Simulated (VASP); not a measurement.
# MgO (Fm-3m) in VASP: notebook

Runs on MgO. Level: PBE. Tasks: G0W0 quasiparticle levels.

Everything below comes from runs of VASP 6.6.1. Logs are shortened: lines on timing, memory, paths and dates and some standing lists are left out, and cuts for length are marked.

### 1 The cell of the first run

Symmetry: Fm-3m, No. 225, cubic system. Conventional cell: a = 4.211 Å, b = 4.211 Å, c = 4.211 Å, α = 90.00°, β = 90.00°, γ = 90.00°. Mg (site symmetry m-3m) has 6 O at 2.11 Å within 2.8 Å. Within 2.8 Å of O (site symmetry m-3m) lie 6 Mg at 2.11 Å.

### 2 G0W0 quasiparticle levels, PBE

Contents of POSCAR:

```
MgO
1.0
    0.0000000000      2.1055000000      2.1055000000
    2.1055000000      0.0000000000      2.1055000000
    2.1055000000      2.1055000000      0.0000000000
Mg O
1 1
Direct
    0.0000000000      0.0000000000      0.0000000000
    0.5000000000      0.5000000000      0.5000000000
```

Contents of INCAR.step1:

```
SYSTEM = MgO
PREC = Accurate
ENCUT = 500
EDIFF = 1E-8
ISMEAR = 0
SIGMA = 0.01
LREAL = .False.
LASPH = .True.
NELM = 100
ALGO = Normal
LWAVE = .True.
LCHARG = .False.
GGA = PE
```

Contents of INCAR.step2:

```
SYSTEM = MgO
PREC = Accurate
ENCUT = 500
EDIFF = 1E-8
ISMEAR = 0
SIGMA = 0.01
LREAL = .False.
LASPH = .True.
NELM = 1
ALGO = Exact
LWAVE = .True.
LCHARG = .False.
GGA = PE
NBANDS = 184
LOPTICS = .True.
ISTART = 1
```

Contents of INCAR.step3:

```
SYSTEM = MgO
PREC = Accurate
ENCUT = 500
EDIFF = 1E-8
ISMEAR = 0
SIGMA = 0.01
LREAL = .False.
LASPH = .True.
ALGO = EVGW0
LWAVE = .False.
LCHARG = .False.
GGA = PE
NELMGW = 1
NBANDS = 184
ENCUTGW = 180.0
NOMEGA = 96
PRECFOCK = Fast
ISTART = 1
NBANDSGW = 12
OMEGAMAX = 20
```

Contents of KPOINTS:

```
regular mesh
0
Gamma
  6 6 6
  0 0 0
```

Potentials or basis: VASP PAW PBE potentials, release 64 (Mg_GW, O_GW).

Started as:

```
> cat potpaw_PBE.64/Mg_GW/POTCAR potpaw_PBE.64/O_GW/POTCAR > POTCAR
> cp INCAR.step1 INCAR
> mpirun -np 1 vasp_std > vasp.out
> cp INCAR.step2 INCAR
> mpirun -np 1 vasp_std > vasp.out
> cp INCAR.step3 INCAR
> mpirun -np 1 vasp_std > vasp.out
```

OUTCAR:

```text
SYSTEM = MgO
   PREC = Accurate
   ENCUT = 500
   EDIFF = 1E-8
   ISMEAR = 0
   LREAL = .False.
   LASPH = .True.
   GGA = PE
   NELMGW = 1
   ENCUTGW = 180.0
   PRECFOCK = Fast
   ISTART = 1

 ion  position               nearest neighbor table
   1  0.000  0.000  0.000-   2 2.11   2 2.11   2 2.11   2 2.11   2 2.11   2 2.11
   2  0.500  0.500  0.500-   1 2.11   1 2.11   1 2.11   1 2.11   1 2.11   1 2.11

  LATTYP: Found a face centered cubic cell.
 ALAT       =     4.2110000000

  Lattice vectors:

 A1 = (   0.0000000000,   2.1055000000,   2.1055000000)
 A2 = (   2.1055000000,   0.0000000000,   2.1055000000)
 A3 = (   2.1055000000,   2.1055000000,   0.0000000000)

Analysis of symmetry for initial positions (statically):
=====================================================================
 Subroutine PRICEL returns:
 Original cell was already a primitive cell.

 Routine SETGRP: Setting up the symmetry group for a
 face centered cubic supercell.

 Subroutine GETGRP returns: Found 48 space group operations
 (whereof 48 operations were pure point group operations)
 out of a pool of 48 trial point group operations.

The static configuration has the point symmetry O_h .

Analysis of symmetry for dynamics (positions and initial velocities):
=====================================================================
 Subroutine PRICEL returns:
 Original cell was already a primitive cell.

 Routine SETGRP: Setting up the symmetry group for a
 face centered cubic supercell.

 Subroutine GETGRP returns: Found 48 space group operations
 (whereof 48 operations were pure point group operations)
 out of a pool of 48 trial point group operations.

The dynamic configuration has the point symmetry O_h .

 Subroutine INISYM returns: Found 48 space group operations
 (whereof 48 operations are pure point group operations),
 and found     1 'primitive' translations

----------------------------------------------------------------------------------------

                                     Primitive cell

  volume of cell :      18.6679

  direct lattice vectors                    reciprocal lattice vectors
     0.000000000  2.105500000  2.105500000    -0.237473284  0.237473284  0.237473284
     2.105500000  0.000000000  2.105500000     0.237473284 -0.237473284  0.237473284
     2.105500000  2.105500000  0.000000000     0.237473284  0.237473284 -0.237473284

  length of vectors
     2.977626656  2.977626656  2.977626656     0.411315794  0.411315794  0.411315794

  position of ions in fractional coordinates (direct lattice)
     0.000000000  0.000000000  0.000000000
     0.500000000  0.500000000  0.500000000

  ion indices of the primitive-cell ions
   primitive index   ion index
                 1           1
                 2           2

----------------------------------------------------------------------------------------

 KPOINTS: regular mesh

Automatic generation of k-mesh.
 Grid dimensions read from file:
 generate k-points for:    6    6    6

 Generating k-lattice:

  Cartesian coordinates                     Fractional coordinates (reciprocal lattice)
    -0.039578881  0.039578881  0.039578881     0.166666667  0.000000000  0.000000000
     0.039578881 -0.039578881  0.039578881     0.000000000  0.166666667  0.000000000
     0.039578881  0.039578881 -0.039578881     0.000000000  0.000000000  0.166666667

  Length of vectors
     0.068552632  0.068552632  0.068552632

  Shift w.r.t. Gamma in fractional coordinates (k-lattice)
     0.000000000  0.000000000  0.000000000

 Subroutine IBZKPT returns following result:
 ===========================================

 Found     16 irreducible k-points:

 Following reciprocal coordinates:
            Coordinates               Weight
  0.000000  0.000000  0.000000      1.000000
  0.166667  0.000000  0.000000      8.000000
  0.333333  0.000000  0.000000      8.000000
  0.500000  0.000000  0.000000      4.000000
  0.166667  0.166667  0.000000      6.000000
  0.333333  0.166667  0.000000     24.000000
[... 8 lines left out ...]
 -0.333333  0.333333  0.166667     24.000000
 -0.333333  0.500000  0.166667     12.000000
   k-points           NKPTS =     16   k-points in BZ     NKDIM =    216   number of bands    NBANDS=    184
   number of dos      NEDOS =    301   number of ions     NIONS =      2
   total plane-waves  NPLWV =  13824
   dimension x,y,z NGX =    24 NGY =   24 NGZ =   24
   dimension x,y,z NGXF=    48 NGYF=   48 NGZF=   48
   ions per type =               1   1
   NGX,Y,Z   is equivalent  to a cutoff of  13.40, 13.40, 13.40 a.u.
   NGXF,Y,Z  is equivalent  to a cutoff of  26.80, 26.80, 26.80 a.u.
 SYSTEM =  MgO
   PREC   = accura    normal or accurate (medium, high low for compatibility)
   ISTART =      1    job   : 0-new  1-cont  2-samecut
   ICHARG =      0    charge: 1-file 2-atom 10-const
   ISPIN  =      1    spin polarized calculation?
   LNONCOLLINEAR =      F non collinear calculations
   LSORBIT =      F    spin-orbit coupling
   LASPH  =      T    aspherical Exc in radial PAW
   ENCUT  =  500.0 eV  36.75 Ry    6.06 a.u.   5.43  5.43  5.43*2*pi/ulx,y,z
   NELM   =     60;   NELMIN=  2; NELMDL=  0     # of ELM steps
   EDIFF  = 0.1E-07   stopping-criterion for ELM
   LREAL  =      F    real-space projection
   EDIFFG = 0.1E-06   stopping-criterion for IOM
   NSW    =      0    number of steps for IOM
   IBRION =     -1    ionic relax: 0-MD 1-quasi-New 2-CG
   NFREE  =      0    steps in history (QN), initial steepest desc. (CG)
   ISIF   =      0    stress and relaxation
   ISYM   =      3    0-nonsym 1-usesym 2-fastsym
   POTIM  = 0.5000    time-step for ionic-motion
   TEBEG  =    0.0;   TEEND  =   0.0 temperature during run
   PSTRESS=    0.0 pullay stress
   NELECT =       8.0000    total number of electrons
   NUPDOWN=      -1.0000    fix difference up-down
   EMIN   =  10.00;   EMAX   =-10.00  energy-range for DOS
   EFERMI =   0.00;   METHOD = LEGACY
   ISMEAR =     0;   SIGMA  =   0.01  broadening in eV -4-tet -1-fermi 0-gaus
   EFERMI_NEDOS =   21; number of points for ismear=-14 and -15
   IALGO  =     38    algorithm
   IMIX   =      4    mixing-type and parameters
     AMIX     =   0.40;   BMIX     =  1.00
     AMIX_MAG =   1.60;   BMIX_MAG =  1.00
  volume/ion in A,a.u.               =       9.33        62.99
  Fermi-wavevector in a.u.,A,eV,Ry     =   1.234259  2.332411 20.727046  1.523395
  Thomas-Fermi vector in A             =   2.368956
   LORBIT       =      0    0 simple, 1 ext, 2 COOP (PROOUT), +10 PAW based schemes
   GGA     = PE    functional components
   LHFCALC =     T    Hartree Fock is set to
   PRECFOCK=fast      Normal, Fast or Accurate (Low or Medium for compatibility)
   ENCUT4O =  -1.0   cutoff for four orbital integrals eV
   NKREDX  =     1    reduce k-point grid by
   NKREDY  =     1    reduce k-point grid by
   NKREDZ  =     1    reduce k-point grid by
   AEXX    =    1.0000 exact exchange contribution
   HFSCREEN=    0.0000 screening length (either q_TF or 0.3 A-1)
   HFSCREENC=   0.0000 screening length for correlation (either q_TF or 0.3 A-1)
   ENCUTFOCK=  -1.0 apply spherical cutoff to Coloumb kernel
   IVDW    =     0    specifies the selected vdW correction
   LEPSILON=     F    determine dielectric tensor
   LRPA    =     F    only Hartree local field effects (RPA)
   LRPAFORCE           =     F    calculate RPA forces
   ENCUTGW             = 180.0    cutoff for response function in eV
   ENCUTGWSOFT         = 144.0    soft cutoff for Coulomb kernel in GW response function in eV
   ENCUTLF             =  -1.0    cutoff for local field effects
   NELMGW              =     1    number of iterations in solving QP/BSE equation
   NELMHF              =     1    number of iterations in the inner HF iteration
   NKREDLFX            =     1    NKREDLFY  =   1   NKREDLFZ  =   1
 non-spin polarized calculation
 Gauss-broadening in eV      SIGMA  =   0.01
  energy-cutoff  :      500.00
  volume of cell :       18.67
 maximum number of plane-waves:       489
 NGX is ok and might be reduce to    24
   NGX = 11   NGY = 11   NGZ = 11
 maximum number of plane-waves:       113
 NGX is ok and might be reduce to    14

 QP shifts <psi_nk| G(iteration)W_0 |psi_nk>: iteration 1
 for sc-GW calculations column KS-energies equals QP-energies in previous step
 and V_xc(KS)=  KS-energies - (<T + V_ion + V_H > + <T+V_H+V_ion>^1  + <V_x>^1)

 k-point   1 :       0.0000    0.0000    0.0000
  band No.  KS-energies  QP-energies   sigma(KS)   V_xc(KS)     V^pw_x(r,r')   Z            occupation Imag(sigma)

      1     -14.0842     -16.2128     -21.3247     -18.1232     -29.9051       0.6649       2.0000       1.0230
      2       3.1883       1.7351     -21.5795     -19.7267     -25.2322       0.7843       2.0000       0.0547
      3       3.1883       1.7351     -21.5795     -19.7267     -25.2322       0.7843       2.0000       0.0547
      4       3.1883       1.7351     -21.5795     -19.7267     -25.2322       0.7843       2.0000       0.0547
      5       7.9214       9.0898     -10.7953     -12.1837      -7.4371       0.8416       0.0000      -0.0328
      6      18.9994      20.1815      -7.6242      -9.0475      -3.0825       0.8305       0.0000      -0.0690
      7      18.9994      20.1815      -7.6242      -9.0475      -3.0825       0.8305       0.0000      -0.0690
      8      18.9994      20.1815      -7.6242      -9.0475      -3.0825       0.8305       0.0000      -0.0690
      9      22.9186      23.2859      -7.4392      -7.9191      -1.6776       0.7653       0.0000      -0.3822
     10      24.6942      26.1336      -8.1107      -9.8604      -3.2524       0.8226       0.0000      -0.1342
     11      24.6942      26.1336      -8.1107      -9.8604      -3.2524       0.8226       0.0000      -0.1342
     12      27.2451      28.6535      -7.7057      -9.4826      -1.8729       0.7926       0.0000      -0.4225

 k-point   2 :       0.1667    0.0000    0.0000
  band No.  KS-energies  QP-energies   sigma(KS)   V_xc(KS)     V^pw_x(r,r')   Z            occupation Imag(sigma)

      1     -13.8026     -15.9619     -21.5909     -18.3763     -30.1096       0.6717       2.0000       1.0075
      2       1.6773       0.0642     -19.6794     -17.6144     -23.2734       0.7812       2.0000       0.0565
      3       3.0134       1.5312     -21.4177     -19.5254     -25.0977       0.7833       2.0000       0.0552
      4       3.0134       1.5312     -21.4177     -19.5254     -25.0977       0.7833       2.0000       0.0552
      5       9.3447      10.6186     -11.8284     -13.3607      -8.4536       0.8314       0.0000      -0.0327
      6      16.6661      17.8219      -8.2787      -9.6789      -3.7799       0.8255       0.0000      -0.0627
      7      19.5660      20.7794      -7.8106      -9.2858      -3.1700       0.8225       0.0000      -0.0772
      8      19.5660      20.7794      -7.8106      -9.2858      -3.1700       0.8225       0.0000      -0.0772
      9      23.3580      24.7655      -7.7918      -9.5212      -2.8683       0.8138       0.0000      -0.1351
     10      23.3580      24.7655      -7.7918      -9.5212      -2.8683       0.8138       0.0000      -0.1351
     11      25.4100      26.3507      -7.7580      -8.9468      -1.9511       0.7913       0.0000      -0.5207
     12      28.3662      29.4115      -7.2407      -8.4621      -1.5298       0.8558       0.0000      -0.7994
[... 196 lines left out ...]
      1     -12.5694     -14.8445     -22.9260     -19.7542     -31.2966       0.7173       2.0000       0.9826
      2      -0.4014      -2.3091     -18.0634     -15.5783     -22.0009       0.7677       2.0000       0.0717
      3       0.7192      -1.0911     -18.9796     -16.6424     -22.7973       0.7746       2.0000       0.0631
      4       1.9208       0.2702     -20.3101     -18.1894     -24.0907       0.7783       2.0000       0.0576
      5      13.7636      15.1326     -10.5384     -12.2059      -6.3723       0.8210       0.0000      -0.0489
      6      15.1449      16.7404     -11.7722     -13.7534      -7.3596       0.8053       0.0000      -0.0573
      7      15.9194      17.4424      -8.7527     -10.5857      -4.4567       0.8309       0.0000      -0.0515
      8      19.6518      21.0853      -8.9441     -10.7355      -3.9461       0.8002       0.0000      -0.1142
      9      23.9527      25.1564      -8.1679      -9.6673      -2.8301       0.8029       0.0000      -0.2858
     10      25.1663      26.4085      -8.6487     -10.2208      -2.9534       0.7902       0.0000      -0.3662
     11      30.8960      32.6292      -9.1757     -11.2386      -3.4691       0.8402       0.0000      -0.6948
     12      31.5176      32.9021      -7.8412      -9.5099      -2.0305       0.8296       0.0000      -0.7710

 k-point  16 :      -0.3333    0.5000    0.1667
  band No.  KS-energies  QP-energies   sigma(KS)   V_xc(KS)     V^pw_x(r,r')   Z            occupation Imag(sigma)

      1     -12.5004     -14.7589     -23.0020     -19.8472     -31.3748       0.7159       2.0000       0.9835
      2      -0.3736      -2.3040     -18.1437     -15.6274     -22.1001       0.7672       2.0000       0.0709
      3       0.9454      -0.8467     -19.2216     -16.9109     -23.0324       0.7756       2.0000       0.0620
      4       1.5181      -0.1817     -19.8605     -17.6746     -23.6542       0.7776       2.0000       0.0592
      5      13.7473      14.9707      -9.4895     -10.9620      -5.3848       0.8308       0.0000      -0.0462
      6      14.6041      16.1180      -8.9041     -10.7184      -4.7635       0.8344       0.0000      -0.0461
      7      15.6725      17.3096     -12.1386     -14.1972      -7.5577       0.7952       0.0000      -0.0641
      8      19.6535      21.1186      -9.2446     -11.0784      -4.1607       0.7990       0.0000      -0.1317
      9      23.3257      24.7364      -9.5026     -11.3177      -3.8164       0.7772       0.0000      -0.2695
     10      27.8129      28.9452      -8.0612      -9.4683      -2.3507       0.8047       0.0000      -0.5314
     11      29.3674      31.1415      -9.0182     -11.1114      -3.5662       0.8475       0.0000      -0.6042
     12      31.5435      33.3467      -9.7063     -11.8165      -3.7356       0.8545       0.0000      -0.8144
```

It took 6.4 min on 1 thread of Intel Xeon 6975P-C (Granite Rapids), shared host; peak memory 0.59 GiB.

What came out:

```yaml
Quasiparticle_gap: 7.35 eV
Least_direct_quasiparticle_gap: 7.35 eV
Band_gap_of_the_starting_levels_on_the_mesh: 4.73 eV
Least_direct_gap_of_the_starting_levels_on_the_mesh: 4.73 eV
```

Caveat: the k points lie up to 0.43 Å⁻¹ apart; bands, screening cutoff and mesh are small and nothing is extrapolated, so the quasiparticle values aren't converged.

(Part 1 of 2 ends here.)
